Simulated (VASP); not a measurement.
Set up this calculation in VASP 6.6.1, as the native input.

```yaml
Task: single point
Functional: PBE
Potentials_or_basis: VASP PAW PBE potentials, release 64 (Tl_d, Si)
Cutoff: 500 eV
k_mesh: 10 × 10 × 10
Occupations: fermi-dirac, width 0.1 eV
Spin: no spin polarisation
Dipole_correction: no
Further_INCAR_settings: ALGO = Normal; EDIFF = 1e-06; NBANDS = 16
```

The structure of TlSi lies in POSCAR:

```
TlSi
1.0
    3.5301740000      0.0000000000      0.0000000000
    0.0000000000      3.5301740000      0.0000000000
    0.0000000000      0.0000000000      3.5301740000
Tl Si
1 1
Direct
    0.0000000000      0.0000000000      0.0000000000
    0.5000000000      0.5000000000      0.5000000000
```

The input as run:

INCAR

```
SYSTEM = TlSi
PREC     = Accurate       ! precision mode
ENCUT    = 500            ! plane-wave cutoff, eV
EDIFF    = 1E-6           ! SCF threshold, eV
ISMEAR   = -1             ! smearing method
SIGMA    = 0.1            ! smearing width, eV
LREAL    = .False.        ! projectors in reciprocal space
LASPH    = .True.         ! aspherical terms in the spheres
NELM     = 120            ! most SCF steps
ALGO     = Normal         ! electronic algorithm
ISIF     = 2              ! what is computed and relaxed
LWAVE    = .False.        ! write WAVECAR
LCHARG   = .False.        ! write CHGCAR
GGA      = PE             ! functional
NBANDS   = 16             ! bands
GGA_COMPAT= .False.
```

KPOINTS

```
regular mesh
0
Gamma
  10 10 10
  0 0 0
```

Potentials or basis: VASP PAW PBE potentials, release 64 (Tl_d, Si).

Launch:

```sh
$ cat potpaw_PBE.64/Tl_d/POTCAR potpaw_PBE.64/Si/POTCAR > POTCAR
$ mpirun -np 1 vasp_std > vasp.out
```

Results of the run:

* Pressure: 3.8 GPa
* Band gap on the k mesh: zero (an odd number of electrons rules out a gap without spin polarisation)

Caveat: the cell stands under pressure; spin-orbit coupling is left out, which moves the levels of the heavy elements; an odd number of electrons without spin polarisation forces a metal; a magnetic or distorted state may lie lower.

It took 28 s on 1 thread of AMD EPYC (Zen 3), on a shared host, peak memory 0.15 GiB.
